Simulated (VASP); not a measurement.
## Mn: single point with LDA

Crystal: Mn.

```
Mn
1.0
     2.16866    0.00000    0.00000
     0.00000    2.16866    0.00000
     0.00000    0.00000    2.16866
Mn
1
Cartesian
  0.0000 0.0000 0.0000
```

This cell differs from its parent crystal: volume scaled by 0.92.

```yaml
Program: VASP 6.6.1
Task: single point
Functional: LDA
Potentials_or_basis: VASP PAW LDA potentials, release 64 (Mn_pv)
Cutoff: 520 eV
k_mesh: 16 × 16 × 16
Occupations: fermi-dirac, width 0.1 eV
Spin: no spin polarisation
Dipole_correction: no
Further_INCAR_settings: ALGO = Normal; EDIFF = 1e-07; NBANDS = 12
```

The pressure is 26.6 GPa.

Levels at points of the mesh, in eV from the Fermi level:
```tsv
k point	band 2	band 3	band 4	band 5	band 6	band 7	band 8	band 9	band 10	band 11
(0.00, 0.00, 0.00)	-47.21	-47.21	-8.65	-4.49	-4.49	2.06	2.06	2.06	22.37	22.37
(0.50, 0.00, 0.00)	-47.08	-47.08	-4.00	-3.59	-1.05	-0.25	-0.25	2.27	8.13	23.66
(0.50, 0.50, 0.00)	-48.40	-46.96	-6.13	-2.62	0.25	0.25	3.64	7.01	7.01	14.25
(0.50, 0.50, 0.50)	-48.21	-48.21	-4.26	-4.26	-4.26	3.77	3.77	12.24	16.35	16.35
```

It took 7.7 s on 1 thread of AMD EPYC 9R45 96-Core Processor (Zen 5) (shared host), peak memory 0.09 GiB.

Caveat: the run has no spin polarisation. Spin polarisation is off, so any magnetic state and its effect on volume and gap are missing.
